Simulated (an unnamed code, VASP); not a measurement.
**WS2: VASP beside the unnamed code**

POSCAR

```
WS2
1.0
    3.3075234714      0.0000000000      0.0000000000
   -1.6537617357      2.8643993499      0.0000000000
    0.0000000000      0.0000000000     30.8325707176
W S
1 2
Direct
    0.3333333333      0.6666666667      0.2918991116
    0.6666666667      0.3333333333      0.3411686735
    0.6666666667      0.3333333333      0.2426295497
```

INCAR.step1

```
ALGO     = Normal         # electronic algorithm
DIPOL    = 0.5 0.5 0.292
EDIFF    = 1E-5           # SCF threshold, eV
ENCUT    = 520            # plane-wave cutoff, eV
GGA      = PE             # functional
IDIPOL   = 3            
ISIF     = 2              # what is computed and relaxed
ISMEAR   = 0              # smearing method
LASPH    = True           # aspherical terms in the spheres
LDIPOL   = True         
LREAL    = False          # projectors in reciprocal space
LWAVE    = True           # write WAVECAR
NBANDS   = 20             # bands
NELM     = 80             # most SCF steps
PREC     = Accurate       # precision mode
SIGMA    = 0.01           # smearing width, eV
```

The input INCAR.step2:

```
ALGO     = Normal         # electronic algorithm
DIPOL    = 0.5 0.5 0.292
EDIFF    = 1E-7           # SCF threshold, eV
ENCUT    = 520            # plane-wave cutoff, eV
GGA      = PE             # functional
HFSCREEN = 0.2079         # screening, 1/A
IDIPOL   = 3            
ISIF     = 2              # what is computed and relaxed
ISMEAR   = 0              # smearing method
ISTART   = 1            
LASPH    = True           # aspherical terms in the spheres
LCHARG   = True           # write CHGCAR
LDIPOL   = True         
LELF     = True           # ELF
LHFCALC  = True           # exact exchange
LREAL    = False          # projectors in reciprocal space
LVACPOTAV= True         
LVHAR    = True         
LWAVE    = False          # write WAVECAR
NBANDS   = 20             # bands
NELM     = 80             # most SCF steps
PREC     = Accurate       # precision mode
PRECFOCK = Normal       
SIGMA    = 0.01           # smearing width, eV
```

KPOINTS

```
k-points
0
Gamma
  6 6 1
```

Input for the unnamed code:

```yaml
crystal:
  lattice:
    - [3.3075234714, 0.0, 0.0]
    - [-1.6537617357, 2.8643993499, 0.0]
    - [0.0, 0.0, 30.8325707176]
  atoms:
    - { symbol: W, position: [0.3333333333, 0.6666666667, 0.2918991116] }
    - { symbol: S, position: [0.6666666667, 0.3333333333, 0.3411686735] }
    - { symbol: S, position: [0.6666666667, 0.3333333333, 0.2426295497] }
  periodic: [true, true, false]
kpoints:
  mp_grid: { grid: [6, 6, 1] }
  band_path:
    path: [[0.0, 0.0, 0.0], [0.5, 0.0, 0.0], [0.3333333333, 0.3333333333, 0.0]]
    npoints: 1
hamiltonian:
  xc: hse06
scf:
  occupations: { method: fixed }
  n_extra_bands: 4
output:
  forces: true
  stress: true
  eigenvalues: true
```

Change from the starting cell: hydrostatic strain +4.0%.

Alike in both runs: task single point; functional HSE06; k mesh 6 × 6 × 1; no spin polarisation.

|  | VASP | unnamed code |
| --- | --- | --- |
| version | VASP 6.6.1 | unnamed code |
| potentials or method | VASP PAW PBE potentials, release 64 (W_sv, S) | plane waves, PAW |
| plane-wave cutoff (eV) | 520 | 420 |
| occupations | gaussian, width 0.01 eV | fixed |
| valence electrons in the cell | 26 | 26 |

VASP gave:

| Property | Result |
| --- | --- |
| gap on the k mesh at the Fermi level (eV) | 1.31 |
| rms of the force components (eV/Å) | 0.114 |

Task: Estimate the unnamed code's values.

Result: gap on the k mesh at the Fermi level (eV): 1.29; rms of the force components (eV/Å): 0.088.

Atom by atom the forces differ by 0.025 eV/Å (rms over components). The unnamed code's warnings: stress exchange threshold loose, stress scf threshold loose.

Neither program's run includes spin-orbit coupling.

How long it took:

|  | VASP | unnamed code |
| --- | --- | --- |
| wall time | not given | 17 s |
| run on | 1 core | 2 threads |
| processor | Intel Xeon Platinum 8259CL (Skylake/Cascade Lake) | AMD EPYC 7R13 (Zen 3) |
| GPUs | none | 1 NVIDIA H100 GPU |
| launch command | `mpirun -np 1 vasp_std > vasp.out` | not recorded |

Each time is that of a single run on a host shared with other jobs, which can slow it. A time includes anything else that the run computed. The unnamed code was a development build. These times show the scale of the cost.
